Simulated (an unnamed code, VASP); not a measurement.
WS2: VASP beside the unnamed code

```xyz
9
Lattice="3.1530 0.0000 0.0000 -1.5765 2.7306 0.0000 0.0000 0.0000 33.4620" Properties=species:S:1:pos:R:3 pbc="T T T"
S     1.5765    0.9102    9.0000
S     1.5765    0.9102   12.1420
S     0.0000    1.8204   15.1600
S     0.0000    1.8204   18.3020
S     1.5765    0.9102   21.3200
S     1.5765    0.9102   24.4620
W     0.0000    1.8204   10.5710
W     1.5765    0.9102   16.7310
W     0.0000    1.8204   22.8910
```

Alike in both runs: task single point; functional r2SCAN; k mesh 12 × 12 × 1; occupations gaussian, width 0.02 eV; no spin polarisation.

|  | VASP | unnamed code |
| --- | --- | --- |
| version | VASP 6.6.1 | unnamed code |
| potentials or method | VASP PAW PBE potentials, release 64 (S, W_sv) | scalar-relativistic, plane waves, PAW |
| plane-wave cutoff (eV) | 520 | 500 |
| valence electrons in the cell | 78 | 78 |

```csv
,VASP,unnamed code,unnamed code less VASP
gap on the k mesh at the Fermi level (eV),1.34,1.33,-0.012
least direct gap on the mesh (eV),2.00,1.99,-0.004
```

VASP's potentials were made for PBE, not for r2SCAN. With one functional, cell and mesh, what is left measures potentials, basis and numerics. The unnamed code's warnings: slab cell height set.

Neither program's run includes spin-orbit coupling.

Time and hardware:

- unnamed code: 14 s of wall time on 8 threads of an Arm Neoverse V1, started by `dft run input.yaml --threads 8 --pin off --max-ram 24576MiB --backend cpu --events-out ev --progress --plain --runs-dir out`.

Each run was timed once on a shared host, so it is rough. A run may also have computed things that aren't shown. The unnamed code was a development build. These times show the scale of the cost.
